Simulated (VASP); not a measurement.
A run of VASP 6.6.1:

Contents of INCAR:

```
PREC     = Accurate       # precision mode
ENCUT    = 520            # plane-wave cutoff, eV
EDIFF    = 1E-6           # SCF threshold, eV
ISMEAR   = 0              # smearing method
SIGMA    = 0.02           # smearing width, eV
LREAL    = False          # projectors in reciprocal space
LASPH    = True           # aspherical terms in the spheres
NELM     = 120            # most SCF steps
ALGO     = Normal         # electronic algorithm
ISIF     = 2              # what is computed and relaxed
LWAVE    = False          # write WAVECAR
LCHARG   = False          # write CHGCAR
LDIPOL   = True         
IDIPOL   = 3            
DIPOL    = 0.5 0.5 0.500
GGA      = PE             # functional
IVDW     = 12             # dispersion correction
NBANDS   = 19             # bands
GGA_COMPAT= False        
NELMDL   = -8
```

The input KPOINTS:

```
Automatic mesh
0
Gamma
  9 9 1
```

The input POSCAR:

```
TiO2
1.0
    2.9770000000      0.0000000000      0.0000000000
   -1.4885000000      2.5781576271      0.0000000000
    0.0000000000      0.0000000000     32.0000000000
Ti O
1 2
Direct
    0.0000000000      0.0000000000      0.5000000000
    0.3333333333      0.6666666667      0.5283125000
    0.6666666667      0.3333333333      0.4716875000
```

Potentials or basis: VASP PAW PBE potentials, release 64 (Ti_sv, O).

The run is started by

```sh
$ cat potpaw_PBE.64/Ti_sv/POTCAR potpaw_PBE.64/O/POTCAR > POTCAR
$ mpirun -np 1 vasp_std > vasp.out
```

Hardware: 1 thread of Intel(R) Xeon(R) 6975P-C (Granite Rapids) (shared host).

Task: How long does it take, and how much memory?

Result: It took 67 s on 1 thread of Intel(R) Xeon(R) 6975P-C (Granite Rapids), on a shared host, peak memory 0.38 GiB. Counts: scf iterations 27, k points 12.
